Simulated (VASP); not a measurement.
# MoSe2: single point with PBE+D3(BJ)

System: MoSe2, a slab with vacuum.

```
Mo Se
1.0
     3.23400    0.00000    0.00000
    -1.61700    2.80073    0.00000
     0.00000    0.00000   24.44405
Mo Se
2 4
Direct
  0.00000 0.00000 0.25511
  0.00000 0.00000 0.52316
  0.33333 0.66667 0.32613
  0.66667 0.33333 0.18409
  0.66667 0.33333 0.59418
  0.33333 0.66667 0.45214
```

```json
{"Program": "VASP 6.6.1", "Task": "single point", "Functional": "PBE", "Dispersion": "D3(BJ)", "Potentials or basis": "VASP PAW PBE potentials, release 64 (Mo_sv, Se)", "Cutoff": "400 eV", "k mesh": "12 × 12 × 1", "Occupations": "gaussian, width 0.1 eV", "Spin": "no spin polarisation"}
```

```yaml
Largest_force: 0.479 eV/Å
Band_gap_on_the_k_mesh: zero (bands 26 and 27 overlap by 0.24 eV)
Dispersion_energy_per_atom: -0.414 eV
```

Forces on the atoms (eV/Å):
```
Mo   0.000  0.000 -0.069
Mo   0.000  0.000  0.069
Se   0.000  0.000 -0.479
Se   0.000  0.000  0.031
Se   0.000  0.000 -0.031
Se   0.000  0.000  0.479
```

Levels at points of the mesh, in eV from the Fermi level:
| k point | band 22 | band 23 | band 24 | band 25 | band 26 | band 27 | band 28 | band 29 | band 30 | band 31 |
| --- | --- | --- | --- | --- | --- | --- | --- | --- | --- | --- |
| (0.00, 0.00, 0.00) | -0.68 | -0.66 | -0.66 | -0.65 | -0.65 | 0.64 | 0.64 | 0.81 | 0.81 | 3.28 |
| (0.50, 0.00, 0.00) | -2.38 | -2.28 | -1.73 | -1.09 | -0.91 | 1.25 | 1.25 | 1.39 | 1.71 | 3.08 |

Wall time 3.6 min on 1 thread of Intel Xeon 8481C, with other jobs on the host, peak memory 0.32 GiB.
